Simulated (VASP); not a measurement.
Input of a VASP 6.6.1 run:

File INCAR:

```
PREC     = Accurate       # precision mode
ENCUT    = 520            # plane-wave cutoff, eV
EDIFF    = 1E-6           # SCF threshold, eV
ISMEAR   = -1             # smearing method
SIGMA    = 0.08           # smearing width, eV
LREAL    = F              # projectors in reciprocal space
LASPH    = T              # aspherical terms in the spheres
NELM     = 80             # most SCF steps
ALGO     = Normal         # electronic algorithm
ISIF     = 2              # what is computed and relaxed
LWAVE    = F              # write WAVECAR
LCHARG   = F              # write CHGCAR
NBANDS   = 18             # bands
```

KPOINTS

```
regular mesh
0
Gamma
  5 5 5
```

The input POSCAR:

```
Sb2Au
1.0
    0.0000000000      3.3280000000      3.3280000000
    3.3280000000      0.0000000000      3.3280000000
    3.3280000000      3.3280000000      0.0000000000
Sb Au
2 1
Direct
    0.2591762320      0.2547513522      0.2496639123
    0.7301666166      0.7632477464      0.7504695012
    0.0035286959     -0.0154571815      0.0119103065
```

Potentials or basis: VASP PAW LDA potentials, release 64 (Sb, Au).

Launch:

```sh
$ cat potpaw_LDA.64/Sb/POTCAR potpaw_LDA.64/Au/POTCAR > POTCAR
$ mpirun -np 1 vasp_std > vasp.out
```

What does it give for the pressure?

3.8 GPa.

Estimate the largest force.

0.425 eV/Å.

Forces on the atoms (eV/Å):
```
Sb  -0.038 -0.104 -0.284
Sb  -0.126  0.379  0.143
Au   0.164 -0.276  0.141
```

Time and hardware: a run of the LDA single point behind this (3 atoms in its input) took 23 s of wall time on one MPI rank of Intel Xeon 6975P-C (Granite Rapids). The host was shared with other jobs.
